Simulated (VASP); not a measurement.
A run of VASP 6.6.1 is set up as follows.

Contents of INCAR:

```
PREC = Accurate ; ENCUT = 600
EDIFF = 1E-8 ; ISMEAR = -1
SIGMA = 0.05 ; LREAL = False
LASPH = True ; NELM = 80
ALGO = Normal ; ISIF = 3
LWAVE = False ; LCHARG = False
GGA = RE ; NBANDS = 16
IBRION = 6 ; NFREE = 2
POTIM = 0.015 ; NSW = 1
```

Contents of KPOINTS:

```
regular mesh
0
Gamma
  7 7 7
```

The input POSCAR:

```
CdS
1.0
    0.0000000000      2.5558853213      2.5558853213
    2.5558853213      0.0000000000      2.5558853213
    2.5558853213      2.5558853213      0.0000000000
Cd S
1 1
Direct
    0.0000000000      0.0000000000      0.0000000000
    0.5000000000      0.5000000000      0.5000000000
```

Potentials or basis: VASP PAW PBE potentials, release 64 (Cd, S).

Command:

```bash
$ cat potpaw_PBE.64/Cd/POTCAR potpaw_PBE.64/S/POTCAR > POTCAR
$ mpirun -np 1 vasp_std > vasp.out
```

Problem. What does it give for the elastic constants C11, C12, C44?

Solution. 351, 107, 31 GPa.

Problem. What does it give for the Voigt bulk modulus?

Solution. 189 GPa.

Problem. Predict the highest phonon frequency at Γ, LO-TO splitting left out.

Solution. 253 cm⁻¹.

Elastic tensor in Voigt notation (GPa, in the Cartesian axes of the cell as first typed):
```
351 107 107   0   0   0
107 351 107   0   0   0
107 107 351   0   0   0
  0   0   0  31   0   0
  0   0   0   0  31   0
  0   0   0   0   0  31
```

Note on the elastic constants: the cell is under a pressure of 29.5 GPa, the mean of the first three numbers on the first "in kB" line of OUTCAR. With IBRION = 6, VASP's tables follow a convention in which the nine constants of the upper-left block (C11, C12, …, C33) lack the cell's pressure, while stability, moduli and sound speeds follow from the slopes of stress against strain, which include it. So 29.5 GPa was added to those nine, and the others, such as C44, are unchanged. That makes C11 351 GPa in place of 322, and the Voigt bulk modulus 189 GPa in place of 159.

Caveat: the cell is under stress, which shifts elastic constants; the PAW data sets were made with another functional, which shifts forces and pressure a little.

Run time: the revPBE elastic-constant run behind this (2 atoms in its input) took 10 min (wall time) on one MPI rank of Intel Xeon Platinum 8259CL (Skylake/Cascade Lake). The host was shared, so the time is rough.
